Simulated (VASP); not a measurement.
# SiGe (P6_3/mmc) in VASP: notebook

Aim: see how the results for SiGe move with the level of theory and the settings. Levels: HSE06, PBE. Tasks: single point.

Everything below comes from runs of VASP 6.6.1. Logs are shortened: lines on timing, memory, paths and dates and some standing lists are left out, and cuts for length are marked.

### 1 The cell of the first run

It takes space group P6_3/mmc (No. 194, hexagonal). The conventional cell has a = 3.686 Å, b = 3.686 Å, c = 6.131 Å, α = 90.00°, β = 90.00°, γ = 120.00°. Within 3.5 Å of Ge (site symmetry -3m) lie 6 Si at 2.62 Å and 2 Ge at 3.07 Å. Si (site symmetry -6m2) has 6 Ge at 2.62 Å within 3.5 Å.

### 2 Single point, HSE06

Input file POSCAR:

```
SiGe
1.0
    3.6862437509      0.0000000000      0.0000000000
   -1.8431218755      3.1923807328      0.0000000000
    0.0000000000      0.0000000000      6.1306785931
Ge Si
2 2
Direct
    0.0000000000      0.0000000000      0.0000000000
    0.0000000000      0.0000000000      0.5000000000
    0.3333333333      0.6666666667      0.2500000000
    0.6666666667      0.3333333333      0.7500000000
```

Input file INCAR.step1:

```
PREC = Accurate
ENCUT = 520
EDIFF = 1E-5
ISMEAR = -1
SIGMA = 0.02
LREAL = F
LASPH = T
NELM = 100
ALGO = Normal
ISIF = 2
LWAVE = T
LCHARG = F
GGA = PE
NBANDS = 26
```

Input file INCAR.step2:

```
PREC = Accurate
ENCUT = 520
EDIFF = 1E-6
ISMEAR = -1
SIGMA = 0.02
LREAL = F
LASPH = T
NELM = 100
ALGO = Normal
ISIF = 2
LWAVE = F
LCHARG = F
GGA = PE
LHFCALC = T
HFSCREEN = 0.2079
PRECFOCK = Normal
ISTART = 1
NBANDS = 26
```

Input file KPOINTS:

```
regular mesh
0
Gamma
  6 6 2
```

Potentials or basis: VASP PAW PBE potentials, release 64 (Ge_d, Si).

Started as:

```sh
$ cat potpaw_PBE.64/Ge_d/POTCAR potpaw_PBE.64/Si/POTCAR > POTCAR
$ cp INCAR.step1 INCAR
$ mpirun -np 1 vasp_std > vasp.out
$ cp INCAR.step2 INCAR
$ mpirun -np 1 vasp_std > vasp.out
```

OUTCAR:

```text
PREC = Accurate
   ENCUT = 520
   EDIFF = 1E-6
   ISMEAR = -1
   LREAL = F
   LASPH = T
   NELM = 100
   ISIF = 2
   GGA = PE
   LHFCALC = T
   HFSCREEN = 0.2079
   PRECFOCK = Normal
   ISTART = 1

 ion  position               nearest neighbor table
   1  0.000  0.000  0.000-   3 2.62   4 2.62   4 2.62   3 2.62   4 2.62   3 2.62
   2  0.000  0.000  0.500-   3 2.62   4 2.62   4 2.62   3 2.62   4 2.62   3 2.62
   3  0.333  0.667  0.250-   1 2.62   2 2.62   1 2.62   2 2.62   1 2.62   2 2.62
   4  0.667  0.333  0.750-   1 2.62   2 2.62   1 2.62   2 2.62   1 2.62   2 2.62

  LATTYP: Found a hexagonal cell.
 ALAT       =     3.6862437509
 C/A-ratio  =     1.6631234957

  Lattice vectors:

 A1 = (   3.6862437509,   0.0000000000,   0.0000000000)
 A2 = (  -1.8431218755,   3.1923807328,   0.0000000000)
 A3 = (   0.0000000000,   0.0000000000,   6.1306785931)

Analysis of symmetry for initial positions (statically):
=====================================================================
 Subroutine PRICEL returns:
 Original cell was already a primitive cell.

 Routine SETGRP: Setting up the symmetry group for a
 hexagonal supercell.

 Subroutine GETGRP returns: Found 24 space group operations
 (whereof 12 operations were pure point group operations)
 out of a pool of 24 trial point group operations.

The static configuration has the point symmetry D_3d.
 The point group associated with its full space group is D_6h.

Analysis of symmetry for dynamics (positions and initial velocities):
=====================================================================
 Subroutine PRICEL returns:
 Original cell was already a primitive cell.

 Routine SETGRP: Setting up the symmetry group for a
 hexagonal supercell.

 Subroutine GETGRP returns: Found 24 space group operations
 (whereof 12 operations were pure point group operations)
 out of a pool of 24 trial point group operations.

The dynamic configuration has the point symmetry D_3d.
 The point group associated with its full space group is D_6h.

 Subroutine INISYM returns: Found 24 space group operations
 (whereof 12 operations are pure point group operations),
 and found     1 'primitive' translations

----------------------------------------------------------------------------------------

                                     Primitive cell

  volume of cell :      72.1452

  direct lattice vectors                    reciprocal lattice vectors
     3.686243751  0.000000000  0.000000000     0.271278859  0.156622922  0.000000000
    -1.843121876  3.192380733  0.000000000     0.000000000  0.313245845  0.000000000
     0.000000000  0.000000000  6.130678593     0.000000000  0.000000000  0.163114080

  length of vectors
     3.686243751  3.686243751  6.130678593     0.313245845  0.313245845  0.163114080

  position of ions in fractional coordinates (direct lattice)
     0.000000000  0.000000000  0.000000000
     0.000000000  0.000000000  0.500000000
     0.333333333  0.666666667  0.250000000
     0.666666667  0.333333333  0.750000000

  ion indices of the primitive-cell ions
   primitive index   ion index
                 1           1
                 2           2
                 3           3
                 4           4

----------------------------------------------------------------------------------------

 KPOINTS: regular mesh

Automatic generation of k-mesh.
 Grid dimensions read from file:
 generate k-points for:    6    6    2

 Generating k-lattice:

  Cartesian coordinates                     Fractional coordinates (reciprocal lattice)
     0.045213143  0.026103820  0.000000000     0.166666667 -0.000000000  0.000000000
     0.000000000  0.052207641  0.000000000     0.000000000  0.166666667  0.000000000
     0.000000000  0.000000000  0.081557040     0.000000000  0.000000000  0.500000000

  Length of vectors
     0.052207641  0.052207641  0.081557040

  Shift w.r.t. Gamma in fractional coordinates (k-lattice)
     0.000000000  0.000000000  0.000000000

 Subroutine IBZKPT returns following result:
 ===========================================

 Found     14 irreducible k-points:

 Following reciprocal coordinates:
            Coordinates               Weight
  0.000000  0.000000  0.000000      1.000000
  0.166667  0.000000  0.000000      6.000000
  0.333333  0.000000  0.000000      6.000000
  0.500000 -0.000000  0.000000      3.000000
  0.166667  0.166667  0.000000      6.000000
  0.333333  0.166667  0.000000     12.000000
  0.333333  0.333333  0.000000      2.000000
  0.000000  0.000000  0.500000      1.000000
  0.166667  0.000000  0.500000      6.000000
  0.333333  0.000000  0.500000      6.000000
  0.500000 -0.000000  0.500000      3.000000
  0.166667  0.166667  0.500000      6.000000
  0.333333  0.166667  0.500000     12.000000
  0.333333  0.333333  0.500000      2.000000
   k-points           NKPTS =     14   k-points in BZ     NKDIM =     72   number of bands    NBANDS=     26
   number of dos      NEDOS =    301   number of ions     NIONS =      4
   total plane-waves  NPLWV =  37632
   dimension x,y,z NGX =    28 NGY =   28 NGZ =   48
   dimension x,y,z NGXF=    56 NGYF=   56 NGZF=   96
   ions per type =               2   2
   NGX,Y,Z   is equivalent  to a cutoff of  12.63, 12.63, 13.02 a.u.
   NGXF,Y,Z  is equivalent  to a cutoff of  25.26, 25.26, 26.03 a.u.
 SYSTEM =  unknown system
   PREC   = accura    normal or accurate (medium, high low for compatibility)
   ISTART =      1    job   : 0-new  1-cont  2-samecut
   ICHARG =      0    charge: 1-file 2-atom 10-const
   ISPIN  =      1    spin polarized calculation?
   LNONCOLLINEAR =      F non collinear calculations
   LSORBIT =      F    spin-orbit coupling
   LASPH  =      T    aspherical Exc in radial PAW
   ENCUT  =  520.0 eV  38.22 Ry    6.18 a.u.   6.85  6.85 11.40*2*pi/ulx,y,z
   NELM   =    100;   NELMIN=  2; NELMDL=  0     # of ELM steps
   EDIFF  = 0.1E-05   stopping-criterion for ELM
   LREAL  =      F    real-space projection
   EDIFFG = 0.1E-04   stopping-criterion for IOM
   NSW    =      0    number of steps for IOM
   IBRION =     -1    ionic relax: 0-MD 1-quasi-New 2-CG
   NFREE  =      0    steps in history (QN), initial steepest desc. (CG)
   ISIF   =      2    stress and relaxation
   ISYM   =      3    0-nonsym 1-usesym 2-fastsym
   POTIM  = 0.5000    time-step for ionic-motion
   TEBEG  =    0.0;   TEEND  =   0.0 temperature during run
   PSTRESS=    0.0 pullay stress
   NELECT =      36.0000    total number of electrons
   NUPDOWN=      -1.0000    fix difference up-down
   EMIN   =  10.00;   EMAX   =-10.00  energy-range for DOS
   EFERMI =   0.00;   METHOD = LEGACY
   ISMEAR =    -1;   SIGMA  =   0.02  broadening in eV -4-tet -1-fermi 0-gaus
   EFERMI_NEDOS =   21; number of points for ismear=-14 and -15
   IALGO  =     38    algorithm
   IMIX   =      1    mixing-type and parameters
     AMIX     =   0.40;   BMIX     =  1.00
     AMIX_MAG =   1.60;   BMIX_MAG =  1.00
  volume/ion in A,a.u.               =      18.04       121.71
  Fermi-wavevector in a.u.,A,eV,Ry     =   1.298494  2.453798 22.940597  1.686086
  Thomas-Fermi vector in A             =   2.429819
   LORBIT       =      0    0 simple, 1 ext, 2 COOP (PROOUT), +10 PAW based schemes
   GGA     = PE    functional components
   LHFCALC =     T    Hartree Fock is set to
   PRECFOCK=normal    Normal, Fast or Accurate (Low or Medium for compatibility)
   ENCUT4O =  -1.0   cutoff for four orbital integrals eV
   NKREDX  =     1    reduce k-point grid by
   NKREDY  =     1    reduce k-point grid by
   NKREDZ  =     1    reduce k-point grid by
   AEXX    =    0.2500 exact exchange contribution
   HFSCREEN=    0.2079 screening length (either q_TF or 0.3 A-1)
   HFSCREENC=   0.2079 screening length for correlation (either q_TF or 0.3 A-1)
   ENCUTFOCK=  -1.0 apply spherical cutoff to Coloumb kernel
   IVDW    =     0    specifies the selected vdW correction
   LEPSILON=     F    determine dielectric tensor
   LRPA    =     F    only Hartree local field effects (RPA)
 non-spin polarized calculation
  energy-cutoff  :      520.00
  volume of cell :       72.15
 maximum number of plane-waves:      1965
 NGX is ok and might be reduce to    28
  NGX = 24; NGY = 24; NGZ = 36

 number of electron      36.0000026 magnetization

 Free energy of the ion-electron system (eV)
  ---------------------------------------------------
  ext. energy  EPLUGINS =         0.00000000
  ---------------------------------------------------
  free energy    TOTEN  =       -21.43179816 eV

  energy without entropy =      -21.42946051  energy(sigma->0) =      -21.43062934

 E-fermi :   7.2374     XC(G=0):  -8.8941

 val. band max:        6.8599690591   @ k =   0.1667   0.1667   0.0000
 cond. band min:       7.2524060021   @ k =   0.1667   0.0000   0.0000
 fundamental gap:      0.3924369431
 Fermi energy:         7.2373879190

 k-point     1 :       0.0000    0.0000    0.0000
  band No.  band energies     occupation
      1     -20.9066      2.00000
      2     -20.8880      2.00000
      3     -20.8880      2.00000
      4     -20.8623      2.00000
      5     -20.8623      2.00000
      6     -20.8422      2.00000
[... 18 lines left out ...]
     25      12.5652      0.00000
     26      13.0128      0.00000

 k-point     2 :       0.1667    0.0000    0.0000
  band No.  band energies     occupation
      1     -20.9050      2.00000
      2     -20.8909      2.00000
      3     -20.8881      2.00000
      4     -20.8638      2.00000
      5     -20.8616      2.00000
      6     -20.8426      2.00000
[... 18 lines left out ...]
     25      12.9540      0.00000
     26      13.6411      0.00000

 k-point     3 :       0.3333    0.0000    0.0000
  band No.  band energies     occupation
      1     -20.9024      2.00000
      2     -20.8966      2.00000
      3     -20.8887      2.00000
      4     -20.8669      2.00000
      5     -20.8608      2.00000
      6     -20.8433      2.00000
[... 282 lines left out ...]
 k-point    13 :       0.3333    0.1667    0.5000
  band No.  band energies     occupation
      1     -20.8823      2.00000
      2     -20.8823      2.00000
      3     -20.8761      2.00000
      4     -20.8761      2.00000
      5     -20.8634      2.00000
      6     -20.8634      2.00000
[... 18 lines left out ...]
     25      15.8357      0.00000
     26      15.8357      0.00000

 k-point    14 :       0.3333    0.3333    0.5000
  band No.  band energies     occupation
      1     -20.8807      2.00000
      2     -20.8807      2.00000
      3     -20.8787      2.00000
      4     -20.8787      2.00000
      5     -20.8623      2.00000
      6     -20.8623      2.00000
[... 18 lines left out ...]
     25      15.4117      0.00000
     26      15.4117      0.00000

------------------------ aborting loop because EDIFF is reached ----------------------------------------

  FORCE on cell =-STRESS in cart. coord.  units (eV):
  Direction    XX          YY          ZZ          XY          YZ          ZX
  --------------------------------------------------------------------------------------
  -------------------------------------------------------------------------------------
  Total       -0.3053351     -0.3053351     -0.7639684      0.0000000     -0.0000000      0.0000000
  in kB       -6.7807862     -6.7807862    -16.9659697      0.0000000     -0.0000000      0.0000000
  external PRESSURE =     -10.1758474 kB  Pullay stress =       0.0000000 kB

 VOLUME and BASIS-vectors are now :
 -----------------------------------------------------------------------------
  energy-cutoff  :      520.00
  volume of cell :       72.15
      direct lattice vectors                 reciprocal lattice vectors
     3.686243751  0.000000000  0.000000000     0.271278859  0.156622922  0.000000000
    -1.843121876  3.192380733  0.000000000     0.000000000  0.313245845  0.000000000
     0.000000000  0.000000000  6.130678593     0.000000000  0.000000000  0.163114080

 POSITION                                       TOTAL-FORCE (eV/Angst)
 -----------------------------------------------------------------------------------
      0.00000      0.00000      0.00000         0.000000     -0.000000     -0.000000
      0.00000      0.00000      3.06534        -0.000000     -0.000000     -0.000000
     -0.00000      2.12825      1.53267         0.000000     -0.000000      0.000000
      1.84312      1.06413      4.59801        -0.000000      0.000000      0.000000
 -----------------------------------------------------------------------------------
    total drift:                                0.000003      0.000001     -0.000004

  FREE ENERGIE OF THE ION-ELECTRON SYSTEM (eV)
  ---------------------------------------------------
  free  energy   TOTEN  =       -21.4317981646 eV

  energy  without entropy=      -21.4294605115  energy(sigma->0) =      -21.43062934
```

It took 51 min on 1 thread of Intel Xeon 6975P-C (Granite Rapids), shared host; peak memory 0.32 GiB.

What came out:

```yaml
Free_energy: -21.4318 eV
Pressure: -1.0 GPa
Band_gap_on_the_k_mesh: zero (bands 18 and 19 overlap by 4.72 eV)
```

Caveat: the k points lie up to 0.51 Å⁻¹ apart, too coarse for converged energies and pressures of a metal; the PAW data sets were made with another functional, which shifts forces and pressure a little.

### 3 Single point, PBE

Input file INCAR:

```
PREC = Accurate
ENCUT = 520
EDIFF = 1E-6
ISMEAR = -1
SIGMA = 0.02
LREAL = F
LASPH = T
NELM = 100
ALGO = Fast
ISIF = 2
LWAVE = F
LCHARG = F
GGA = PE
NBANDS = 26
```

Input file KPOINTS:

```
regular mesh
0
Gamma
  6 6 4
```

POSCAR is that of step 2.

Potentials or basis: VASP PAW PBE potentials, release 64 (Ge_d, Si).

Started as:

```sh
$ cat potpaw_PBE.64/Ge_d/POTCAR potpaw_PBE.64/Si/POTCAR > POTCAR
$ mpirun -np 1 vasp_std > vasp.out
```

OUTCAR:

```text
PREC = Accurate
   ENCUT = 520
   EDIFF = 1E-6
   ISMEAR = -1
   LREAL = F
   LASPH = T
   NELM = 100
   ISIF = 2
   GGA = PE

 ion  position               nearest neighbor table
   1  0.000  0.000  0.000-   3 2.62   4 2.62   4 2.62   3 2.62   4 2.62   3 2.62
   2  0.000  0.000  0.500-   3 2.62   4 2.62   4 2.62   3 2.62   4 2.62   3 2.62
   3  0.333  0.667  0.250-   1 2.62   2 2.62   1 2.62   2 2.62   1 2.62   2 2.62
   4  0.667  0.333  0.750-   1 2.62   2 2.62   1 2.62   2 2.62   1 2.62   2 2.62

  LATTYP: Found a hexagonal cell.
[... 806 lines left out ...]
  --------------------------------------------------------------------------------------
  -------------------------------------------------------------------------------------
  Total        0.2261997      0.2261997      1.6406682     -0.0000000      0.0000000     -0.0000000
  in kB        5.0233717      5.0233717     36.4354435     -0.0000000      0.0000000     -0.0000000
  external PRESSURE =      15.4940623 kB  Pullay stress =       0.0000000 kB

 VOLUME and BASIS-vectors are now :
 -----------------------------------------------------------------------------
  energy-cutoff  :      520.00
  volume of cell :       72.15
      direct lattice vectors                 reciprocal lattice vectors
     3.686243751  0.000000000  0.000000000     0.271278859  0.156622922  0.000000000
    -1.843121876  3.192380733  0.000000000     0.000000000  0.313245845  0.000000000
     0.000000000  0.000000000  6.130678593     0.000000000  0.000000000  0.163114080

 POSITION                                       TOTAL-FORCE (eV/Angst)
 -----------------------------------------------------------------------------------
      0.00000      0.00000      0.00000         0.000000      0.000000     -0.000000
      0.00000      0.00000      3.06534         0.000000      0.000000     -0.000000
     -0.00000      2.12825      1.53267        -0.000000      0.000000      0.000000
      1.84312      1.06413      4.59801        -0.000000     -0.000000     -0.000000
 -----------------------------------------------------------------------------------
    total drift:                               -0.000000      0.000000      0.000000

  FREE ENERGIE OF THE ION-ELECTRON SYSTEM (eV)
  ---------------------------------------------------
  free  energy   TOTEN  =       -18.3268050573 eV

  energy  without entropy=      -18.3254359760  energy(sigma->0) =      -18.32612052
```

Wall time 17 s (1 thread of Intel Xeon 6975P-C (Granite Rapids), shared host); peak memory 0.19 GiB.

Results:

| Item | Value |
| --- | --- |
| Free energy | -18.3268 eV |
| Pressure | 1.5 GPa |
| Band gap on the k mesh | zero (bands 18 and 19 overlap by 4.12 eV) |
